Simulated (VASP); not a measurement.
The system is Ir.

```
CELL_PARAMETERS angstrom
0.00000 1.92500 1.92500
1.92500 0.00000 1.92500
1.92500 1.92500 0.00000
ATOMIC_POSITIONS crystal
Ir 0.00000 0.00000 0.00000
```

| Property | Result |
| --- | --- |
| Program | VASP 6.6.1 |
| Task | relaxation of cell and atoms |
| Functional | PBE |
| Potentials or basis | VASP PAW PBE potentials, release 64 (Ir) |
| Cutoff | 500 eV |
| k mesh | 12 × 12 × 12 |
| Occupations | gaussian, width 0.1 eV |
| Spin | no spin polarisation |

At the start: pressure 5.9 GPa; volume 14.27 Å³/atom.

Q: How do energy, volume and symmetry change on relaxing?

A: Over 4 steps the energy falls by 4.2 meV/atom and the volume is 14.50 Å³/atom (+1.6 %); space group Fm-3m (No. 225, to 0.1 Å) before and after.

Step by step:
```
step  energy change (eV)  largest force (eV/Å)  pressure (GPa)  volume (Å³)
   1              0.0000                0.0000            5.94        14.27
   2              0.0484                0.0000          -17.87        15.39
   3             -0.0042                0.0000           -0.14        14.51
   4             -0.0042                0.0000           -0.01        14.50
```

Final structure:
```yaml
crystal:
  lattice:
    - [0.00000, 1.93544, 1.93544]
    - [1.93544, 0.00000, 1.93544]
    - [1.93544, 1.93544, 0.00000]
  atoms:
    - { symbol: Ir, position: [0.00000, 0.00000, 0.00000] }
```

Timing: a run of the PBE cell relaxation behind this took 19 s of wall time on one MPI rank of Intel Xeon 8481C. The command was `mpirun -np 1 vasp_std > vasp.out`. The host was shared with other jobs, which can slow a run.
